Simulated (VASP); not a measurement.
Input of a VASP 6.6.1 run:

File INCAR:

```
SYSTEM = InP
PREC     = Accurate       ! precision mode
ENCUT    = 520            ! plane-wave cutoff, eV
EDIFF    = 1E-6           ! SCF threshold, eV
ISMEAR   = -1             ! smearing method
SIGMA    = 0.03           ! smearing width, eV
LREAL    = .False.        ! projectors in reciprocal space
LASPH    = .True.         ! aspherical terms in the spheres
NELM     = 100            ! most SCF steps
ALGO     = Normal         ! electronic algorithm
ISIF     = 2              ! what is computed and relaxed
LWAVE    = .False.        ! write WAVECAR
LCHARG   = .False.        ! write CHGCAR
GGA      = PE             ! functional
NBANDS   = 16             ! bands
```

The input KPOINTS:

```
regular mesh
0
Gamma
  11 11 11
  0 0 0
```

File POSCAR:

```
InP
1.0
   -0.0285500000      2.8407250000      2.8407250000
    2.8407250000     -0.0285500000      2.8407250000
    2.8407250000      2.8407250000     -0.0285500000
In P
1 1
Direct
    0.0000000000      0.0000000000      0.0000000000
    0.5000000000      0.5000000000      0.5000000000
```

Potentials or basis: VASP PAW PBE potentials, release 64 (In_d, P).

Run with:

```console
$ cat potpaw_PBE.64/In_d/POTCAR potpaw_PBE.64/P/POTCAR > POTCAR
$ mpirun -np 1 vasp_std > vasp.out
```

(1) Estimate the pressure.

(2) What does it give for the band gap on the k mesh?

Results:

(1) -5.4 GPa.

(2) zero (bands 9 and 10 overlap by 2.26 eV).

Caveat: the cell differs from its parent crystal (equal xy, yz and zx shear strains of -1 %); the cell stands under tension; spin-orbit coupling is left out, which moves the levels of the heavy elements.

Time and hardware: the PBE single point behind this (2 atoms in its input) took 38 s of wall time on one MPI rank of Intel Xeon 6975P-C (Granite Rapids). The host was shared with other jobs.
